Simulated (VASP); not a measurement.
Sr4AgRu: relaxation of cell and atoms with PBE

Crystal: Sr4AgRu.

```xyz
6
Lattice="4.9404 0.0000 0.0000 -2.4702 4.2785 0.0000 0.0000 0.0000 8.8986" Properties=species:S:1:pos:R:3 pbc="T T T"
Sr    0.0000    2.8523    7.2115
Sr    0.0000    2.8523    1.6872
Sr    2.4702    1.4262    1.6872
Sr    2.4702    1.4262    7.2115
Ag    0.0000    0.0000    4.4493
Ru    0.0000    0.0000    0.0000
```

The cell was generated, and may not be a known phase.

| Item | Value |
| --- | --- |
| Program | VASP 6.6.1 |
| Task | relaxation of cell and atoms |
| Functional | PBE |
| Potentials or basis | VASP PAW PBE potentials, release 64 (Sr_sv, Ag, Ru_pv) |
| Cutoff | 600 eV |
| k mesh | 6 × 6 × 2 |
| Occupations | gaussian, width 0.1 eV |
| Spin | no spin polarisation |
| Dipole correction | no |
| Further INCAR settings | ALGO = Fast; EDIFF = 1e-06; IBRION = 2; EDIFFG = -0.04; NSW = 90; ISIF = 3 |

```json
{"Relaxed volume": "30.68 Å³/atom", "Relaxed cell": "a = 5.534 Å, b = 5.534 Å, c = 6.940 Å, α = 90.00°, β = 90.00°, γ = 120.00°", "Space group after relaxing (to 0.1 Å)": "P6/mmm (No. 191)", "Energy gained by relaxing": "357.2 meV/atom", "Ionic steps": "14", "Pressure after relaxing": "0.0 GPa", "Largest force after relaxing": "0.009 eV/Å", "Band gap on the k mesh": "zero (an odd number of electrons rules out a gap without spin polarisation)"}
```

Forces on the atoms (eV/Å):
```
Sr   0.000  0.000  0.009
Sr   0.000  0.000 -0.009
Sr   0.000  0.000 -0.009
Sr   0.000  0.000  0.009
Ag   0.000  0.000  0.000
Ru   0.000  0.000  0.000
```

Stress tensor (GPa, compression positive):
```
-0.07  0.00  0.00
 0.00 -0.07  0.00
 0.00  0.00  0.04
```

Step by step:
```tsv
step	energy change (eV)	largest force (eV/Å)	pressure (GPa)	volume (Å³)
1	0.0000	0.4514	3.51	188.09
2	-0.8888	0.7100	0.14	206.65
3	-1.0123	0.8265	-0.78	214.79
4	-1.0264	0.8690	-1.10	217.90
5	-1.2574	0.8355	-1.16	212.39
6	-1.8864	0.6291	-0.97	195.78
7	-1.2783	1.1049	3.89	162.16
8	-2.0022	0.6788	-0.12	186.97
9	-2.0502	0.0983	1.48	174.60
10	-2.0900	0.3877	0.72	179.50
11	-2.0899	0.3348	0.87	178.43
12	-2.1140	0.3086	-0.29	185.86
13	-2.1389	0.0632	0.16	182.66
14	-2.1430	0.0093	-0.04	184.10
```

Final structure:
```
Sr Ag Ru
1.0
     5.53440    0.00000    0.00000
    -2.76720    4.79293    0.00000
     0.00000    0.00000    6.94030
Sr Ag Ru
4 1 1
Direct
  0.33333 0.66667 0.76209
  0.33333 0.66667 0.23791
  0.66667 0.33333 0.23791
  0.66667 0.33333 0.76209
  0.00000 0.00000 0.50000
  0.00000 0.00000 0.00000
```

Levels at points of the mesh, in eV from the Fermi level:
```
           k point  band 28  band 29  band 30  band 31  band 32  band 33  band 34  band 35  band 36  band 37
(0.00, 0.00, 0.00)    -1.16    -1.14    -0.72    -0.72     0.06     0.42     0.42     1.26     1.26     1.33
(0.50, 0.00, 0.00)    -1.13    -0.84    -0.65    -0.61    -0.60     0.17     0.24     0.42     0.88     1.11
(0.00, 0.00, 0.50)    -1.07    -0.95    -0.93    -0.93     1.13     1.13     1.25     1.43     1.43     1.57
(0.50, 0.00, 0.50)    -1.24    -0.81    -0.77    -0.75    -0.61    -0.26     0.26     0.30     0.82     1.64
```

Run time: 24 min on 1 thread of Intel(R) Xeon(R) 6975P-C (Granite Rapids) (shared host), peak memory 0.44 GiB.

Caveat: a cell axis changed by over 15 % at a fixed basis, so the end point is rough.
